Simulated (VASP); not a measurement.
# CoSi (P2_13) in VASP: relaxation of cell and atoms with r2SCAN

Aim: the relaxation of cell and atoms of CoSi with r2SCAN.

Program: VASP 6.6.1. These are calculated values, not measurements. Logs are shortened: lines on timing, memory, paths and dates and some standing lists are left out, and cuts for length are marked.

## 1. The cell of the first run

It takes space group P2_13 (No. 198, cubic). The conventional cell has a = 4.431 Å, b = 4.431 Å, c = 4.431 Å, α = 90.00°, β = 90.00°, γ = 90.00°. Within 3.1 Å of Co (site symmetry 3) lie 7 Si at 2.32 to 2.43 Å and 6 Co at 2.72 Å. Within 3.1 Å of Si (site symmetry 3) lie 7 Co at 2.32 to 2.43 Å and 6 Si at 2.74 Å.

## 2. Relaxation of cell and atoms, r2SCAN

POSCAR

```
CoSi
1.0
    4.4307406183      0.0000000000      0.0000000000
    0.0000000000      4.4307406183      0.0000000000
    0.0000000000      0.0000000000      4.4307406183
Co Si
4 4
Direct
    0.1450332828      0.1450332828      0.1450332828
    0.3549667172      0.8549667172      0.6450332828
    0.6450332828      0.3549667172      0.8549667172
    0.8549667172      0.6450332828      0.3549667172
    0.8431868916      0.8431868916      0.8431868916
    0.6568131084      0.1568131084      0.3431868916
    0.3431868916      0.6568131084      0.1568131084
    0.1568131084      0.3431868916      0.6568131084
```

INCAR.step1

```
SYSTEM = CoSi
PREC = Accurate
ENCUT = 600
ISMEAR = -1
SIGMA = 0.02
LREAL = .False.
LASPH = .True.
NELM = 100
GGA = PE
ALGO = Normal
EDIFF = 1E-4
LWAVE = .True.
LCHARG = .False.
```

INCAR.step2

```
SYSTEM = CoSi
PREC = Accurate
ENCUT = 600
EDIFF = 1E-7
ISMEAR = -1
SIGMA = 0.02
LREAL = .False.
LASPH = .True.
NELM = 100
ALGO = Normal
ISIF = 3
LWAVE = .False.
LCHARG = .False.
METAGGA = R2SCAN
LMIXTAU = .True.
IBRION = 2
NSW = 80
EDIFFG = -0.005
ISTART = 1
```

KPOINTS

```
regular mesh
0
Gamma
  6 6 6
  0 0 0
```

Potentials or basis: VASP PAW PBE potentials, release 64 (Co, Si).

The run is started by

```
> cat potpaw_PBE.64/Co/POTCAR potpaw_PBE.64/Si/POTCAR > POTCAR
> cp INCAR.step1 INCAR
> mpirun -np 1 vasp_std > vasp.out
> cp INCAR.step2 INCAR
> mpirun -np 1 vasp_std > vasp.out
```

OUTCAR:

```text
SYSTEM = CoSi
   PREC = Accurate
   ENCUT = 600
   EDIFF = 1E-7
   ISMEAR = -1
   LREAL = .False.
   LASPH = .True.
   NELM = 100
   ISIF = 3
   METAGGA = R2SCAN
   IBRION = 2
   NSW = 80
   EDIFFG = -0.005
   ISTART = 1

 ion  position               nearest neighbor table
   1  0.145  0.145  0.145-   5 2.32   6 2.34   7 2.34   8 2.34   7 2.43   8 2.43   6 2.43   3 2.72
                             4 2.72   2 2.72   2 2.72   4 2.72   3 2.72
   2  0.355  0.855  0.645-   6 2.32   5 2.34   7 2.34   8 2.34   7 2.43   8 2.43   5 2.43   1 2.72
                             1 2.72   3 2.72   3 2.72   4 2.72   4 2.72
   3  0.645  0.355  0.855-   7 2.32   6 2.34   5 2.34   8 2.34   8 2.43   6 2.43   5 2.43   1 2.72
                             4 2.72   2 2.72   2 2.72   4 2.72   1 2.72
   4  0.855  0.645  0.355-   8 2.32   6 2.34   7 2.34   5 2.34   6 2.43   5 2.43   7 2.43   1 2.72
                             3 2.72   2 2.72   1 2.72   2 2.72   3 2.72
   5  0.843  0.843  0.843-   1 2.32   2 2.34   3 2.34   4 2.34   3 2.43   4 2.43   2 2.43   6 2.74
                             7 2.74   8 2.74   6 2.74   8 2.74   7 2.74
   6  0.657  0.157  0.343-   2 2.32   1 2.34   3 2.34   4 2.34   3 2.43   4 2.43   1 2.43   8 2.74
                             5 2.74   5 2.74   7 2.74   7 2.74   8 2.74
   7  0.343  0.657  0.157-   3 2.32   2 2.34   1 2.34   4 2.34   4 2.43   2 2.43   1 2.43   8 2.74
                             5 2.74   8 2.74   6 2.74   6 2.74   5 2.74
   8  0.157  0.343  0.657-   4 2.32   2 2.34   3 2.34   1 2.34   2 2.43   1 2.43   3 2.43   7 2.74
                             5 2.74   7 2.74   5 2.74   6 2.74   6 2.74

  LATTYP: Found a simple cubic cell.
 ALAT       =     4.4307406183

  Lattice vectors:

 A1 = (   4.4307406183,   0.0000000000,   0.0000000000)
 A2 = (   0.0000000000,   4.4307406183,   0.0000000000)
 A3 = (   0.0000000000,   0.0000000000,   4.4307406183)

Analysis of symmetry for initial positions (statically):
=====================================================================
 Subroutine PRICEL returns:
 Original cell was already a primitive cell.

 Routine SETGRP: Setting up the symmetry group for a
 simple cubic supercell.

 Subroutine GETGRP returns: Found 12 space group operations
 (whereof  3 operations were pure point group operations)
 out of a pool of 48 trial point group operations.

The static configuration has the point symmetry C_3 .
 The point group associated with its full space group is T   .

Analysis of symmetry for dynamics (positions and initial velocities):
=====================================================================
 Subroutine PRICEL returns:
 Original cell was already a primitive cell.

 Routine SETGRP: Setting up the symmetry group for a
 simple cubic supercell.

 Subroutine GETGRP returns: Found 12 space group operations
 (whereof  3 operations were pure point group operations)
 out of a pool of 48 trial point group operations.

The dynamic configuration has the point symmetry C_3 .
 The point group associated with its full space group is T   .

 Subroutine INISYM returns: Found 12 space group operations
 (whereof  3 operations are pure point group operations),
 and found     1 'primitive' translations

----------------------------------------------------------------------------------------

                                     Primitive cell

  volume of cell :      86.9819

  direct lattice vectors                    reciprocal lattice vectors
     4.430740618  0.000000000  0.000000000     0.225695902  0.000000000  0.000000000
     0.000000000  4.430740618  0.000000000     0.000000000  0.225695902  0.000000000
     0.000000000  0.000000000  4.430740618     0.000000000  0.000000000  0.225695902

  length of vectors
     4.430740618  4.430740618  4.430740618     0.225695902  0.225695902  0.225695902

  position of ions in fractional coordinates (direct lattice)
     0.145033283  0.145033283  0.145033283
     0.354966717  0.854966717  0.645033283
     0.645033283  0.354966717  0.854966717
     0.854966717  0.645033283  0.354966717
     0.843186892  0.843186892  0.843186892
     0.656813108  0.156813108  0.343186892
     0.343186892  0.656813108  0.156813108
     0.156813108  0.343186892  0.656813108

  ion indices of the primitive-cell ions
   primitive index   ion index
                 1           1
                 2           2
                 3           3
                 4           4
                 5           5
                 6           6
                 7           7
                 8           8

----------------------------------------------------------------------------------------

 KPOINTS: regular mesh

Automatic generation of k-mesh.
 Grid dimensions read from file:
 generate k-points for:    6    6    6

 Generating k-lattice:

  Cartesian coordinates                     Fractional coordinates (reciprocal lattice)
     0.037615984  0.000000000  0.000000000     0.166666667  0.000000000  0.000000000
     0.000000000  0.037615984  0.000000000     0.000000000  0.166666667  0.000000000
     0.000000000  0.000000000  0.037615984     0.000000000  0.000000000  0.166666667

  Length of vectors
     0.037615984  0.037615984  0.037615984

  Shift w.r.t. Gamma in fractional coordinates (k-lattice)
     0.000000000  0.000000000  0.000000000

 Subroutine IBZKPT returns following result:
 ===========================================

 Found     24 irreducible k-points:

 Following reciprocal coordinates:
            Coordinates               Weight
  0.000000  0.000000  0.000000      1.000000
  0.166667  0.000000  0.000000      6.000000
  0.333333  0.000000  0.000000      6.000000
  0.500000  0.000000  0.000000      3.000000
  0.166667  0.166667  0.000000     12.000000
  0.333333  0.166667  0.000000     12.000000
[... 16 lines left out ...]
  0.500000  0.500000  0.333333      6.000000
  0.500000  0.500000  0.500000      1.000000
   k-points           NKPTS =     24   k-points in BZ     NKDIM =     24   number of bands    NBANDS=     31
   number of dos      NEDOS =    301   number of ions     NIONS =      8
   total plane-waves  NPLWV =  46656
   dimension x,y,z NGX =    36 NGY =   36 NGZ =   36
   dimension x,y,z NGXF=    72 NGYF=   72 NGZF=   72
   ions per type =               4   4
   NGX,Y,Z   is equivalent  to a cutoff of  13.51, 13.51, 13.51 a.u.
   NGXF,Y,Z  is equivalent  to a cutoff of  27.02, 27.02, 27.02 a.u.
 SYSTEM =  CoSi
   PREC   = accura    normal or accurate (medium, high low for compatibility)
   ISTART =      1    job   : 0-new  1-cont  2-samecut
   ICHARG =      0    charge: 1-file 2-atom 10-const
   ISPIN  =      1    spin polarized calculation?
   LNONCOLLINEAR =      F non collinear calculations
   LSORBIT =      F    spin-orbit coupling
   LASPH  =      T    aspherical Exc in radial PAW
   ENCUT  =  600.0 eV  44.10 Ry    6.64 a.u.   8.85  8.85  8.85*2*pi/ulx,y,z
   NELM   =    100;   NELMIN=  2; NELMDL=  0     # of ELM steps
   EDIFF  = 0.1E-06   stopping-criterion for ELM
   LREAL  =      F    real-space projection
   EDIFFG = -.5E-02   stopping-criterion for IOM
   NSW    =     80    number of steps for IOM
   IBRION =      2    ionic relax: 0-MD 1-quasi-New 2-CG
   NFREE  =      1    steps in history (QN), initial steepest desc. (CG)
   ISIF   =      3    stress and relaxation
   ISYM   =      2    0-nonsym 1-usesym 2-fastsym
   POTIM  = 0.5000    time-step for ionic-motion
   TEBEG  =    0.0;   TEEND  =   0.0 temperature during run
   PSTRESS=    0.0 pullay stress
   NELECT =      52.0000    total number of electrons
   NUPDOWN=      -1.0000    fix difference up-down
   EMIN   =  10.00;   EMAX   =-10.00  energy-range for DOS
   EFERMI =   0.00;   METHOD = LEGACY
   ISMEAR =    -1;   SIGMA  =   0.02  broadening in eV -4-tet -1-fermi 0-gaus
   EFERMI_NEDOS =   21; number of points for ismear=-14 and -15
   IALGO  =     38    algorithm
   IMIX   =      4    mixing-type and parameters
     AMIX     =   0.40;   BMIX     =  1.00
     AMIX_MAG =   1.60;   BMIX_MAG =  1.00
  volume/ion in A,a.u.               =      10.87        73.37
  Fermi-wavevector in a.u.,A,eV,Ry     =   1.379112  2.606144 25.877609  1.901951
  Thomas-Fermi vector in A             =   2.504112
   LORBIT       =      0    0 simple, 1 ext, 2 COOP (PROOUT), +10 PAW based schemes
   METAGGA = R2SCAN    functional components
   LHFCALC =     F    Hartree Fock is set to
   AEXX    =    0.0000 exact exchange contribution
   IVDW    =     0    specifies the selected vdW correction
   LEPSILON=     F    determine dielectric tensor
   LRPA    =     F    only Hartree local field effects (RPA)
 conjugate gradient relaxation of ions
 non-spin polarized calculation
  energy-cutoff  :      600.00
  volume of cell :       86.98
 maximum number of plane-waves:      2945
   NGX = 17   NGY = 17   NGZ = 17

--------------------------------------- Ionic step        1  -------------------------------------------

 number of electron      52.0000004 magnetization

 Free energy of the ion-electron system (eV)
  ---------------------------------------------------
  ext. energy  EPLUGINS =         0.00000000
  ---------------------------------------------------
  free energy    TOTEN  =       -91.90122598 eV

  energy without entropy =      -91.89950243  energy(sigma->0) =      -91.90036421

------------------------ aborting loop because EDIFF is reached ----------------------------------------

  FORCE on cell =-STRESS in cart. coord.  units (eV):
  Direction    XX          YY          ZZ          XY          YZ          ZX
  --------------------------------------------------------------------------------------
  -------------------------------------------------------------------------------------
  Total       -4.0459931     -4.0459931     -4.0459931      0.0000000      0.0000000      0.0000000
  in kB      -74.5258161    -74.5258161    -74.5258161      0.0000000      0.0000000      0.0000000
  external PRESSURE =     -74.5258161 kB  Pullay stress =       0.0000000 kB
[... 107 lines left out ...]
  FREE ENERGIE OF THE ION-ELECTRON SYSTEM (eV)
  ---------------------------------------------------
  free  energy   TOTEN  =       -91.9663899653 eV

  energy  without entropy=      -91.9647521253  energy(sigma->0) =      -91.96557105

[... ionic steps 4 to 7 ...]

--------------------------------------- Ionic step        8  -------------------------------------------

 number of electron      51.9999986 magnetization

------------------------ aborting loop because EDIFF is reached ----------------------------------------
[... 79 lines left out ...]
--------------------------------------- Ionic step       10  -------------------------------------------

 number of electron      51.9999986 magnetization

 Free energy of the ion-electron system (eV)
  ---------------------------------------------------
  ext. energy  EPLUGINS =         0.00000000
  ---------------------------------------------------
  free energy    TOTEN  =       -91.96734901 eV

  energy without entropy =      -91.96573319  energy(sigma->0) =      -91.96654110

 E-fermi :  12.5292     XC(G=0): -14.0893

 val. band max:       12.5242876509   @ k =   0.0000   0.0000   0.0000
 cond. band min:      12.6440500768   @ k =   0.5000   0.5000   0.3333
 fundamental gap:      0.1197624259
 Fermi energy:        12.5292325431

 k-point     1 :       0.0000    0.0000    0.0000
  band No.  band energies     occupation
      1      -2.1790      2.00000
      2       3.7641      2.00000
      3       3.7641      2.00000
      4       3.7641      2.00000
      5       6.5486      2.00000
      6       6.5486      2.00000
[... 840 lines left out ...]
  FREE ENERGIE OF THE ION-ELECTRON SYSTEM (eV)
  ---------------------------------------------------
  free  energy   TOTEN  =       -91.9673490094 eV

  energy  without entropy=      -91.9657331864  energy(sigma->0) =      -91.96654110

 reached required accuracy - stopping structural energy minimisation
```

Wall time 54 min (1 thread of Intel Xeon 8259CL, shared host); peak memory 0.24 GiB.

What came out:

| Quantity | Value |
| --- | --- |
| Free energy | -91.9673 eV |
| Relaxed volume | 10.53 Å³/atom |
| Relaxed cell | a = 4.383 Å, b = 4.383 Å, c = 4.383 Å, α = 90.00°, β = 90.00°, γ = 90.00° |
| Space group after relaxing (to 0.1 Å) | P2_13 (No. 198) |
| Energy gained by relaxing | 8.3 meV/atom |
| Ionic steps | 10 |
| Pressure after relaxing | 0.0 GPa |
| Band gap on the k mesh | zero (bands 26 and 27 overlap by 0.21 eV) |

Forces on the atoms (eV/Å):
```
Co  -0.002 -0.002 -0.002
Co   0.002  0.002 -0.002
Co  -0.002  0.002  0.002
Co   0.002 -0.002  0.002
Si   0.002  0.002  0.002
Si  -0.002 -0.002  0.002
Si   0.002 -0.002 -0.002
Si  -0.002  0.002 -0.002
```

The path:
| step | energy change (eV) | largest force (eV/Å) | pressure (GPa) | volume (Å³) |
| --- | --- | --- | --- | --- |
| 1 | 0.0000 | 0.0294 | -7.45 | 86.98 |
| 2 | 0.0586 | 0.1741 | 11.79 | 80.77 |
| 3 | -0.0652 | 0.0511 | -0.08 | 84.29 |
| 4 | -0.0652 | 0.0530 | 0.01 | 84.24 |
| 5 | -0.0658 | 0.0349 | 0.08 | 84.21 |
| 6 | -0.0657 | 0.0520 | 0.11 | 84.16 |
| 7 | -0.0661 | 0.0131 | 0.09 | 84.19 |
| 8 | -0.0661 | 0.0066 | -0.15 | 84.27 |
| 9 | -0.0661 | 0.0087 | -0.09 | 84.24 |
| 10 | -0.0661 | 0.0027 | 0.00 | 84.21 |

Final structure:
```
CELL_PARAMETERS angstrom
4.38319 0.00000 0.00000
0.00000 4.38319 0.00000
0.00000 0.00000 4.38319
ATOMIC_POSITIONS crystal
Co 0.14578 0.14578 0.14578
Co 0.35422 0.85422 0.64578
Co 0.64578 0.35422 0.85422
Co 0.85422 0.64578 0.35422
Si 0.84364 0.84364 0.84364
Si 0.65636 0.15636 0.34364
Si 0.34364 0.65636 0.15636
Si 0.15636 0.34364 0.65636
```

Caveat: the PAW data sets were made with another functional, which shifts forces and pressure a little.

The gap in the log of VASP goes by the Fermi energy; the results here count the filled bands.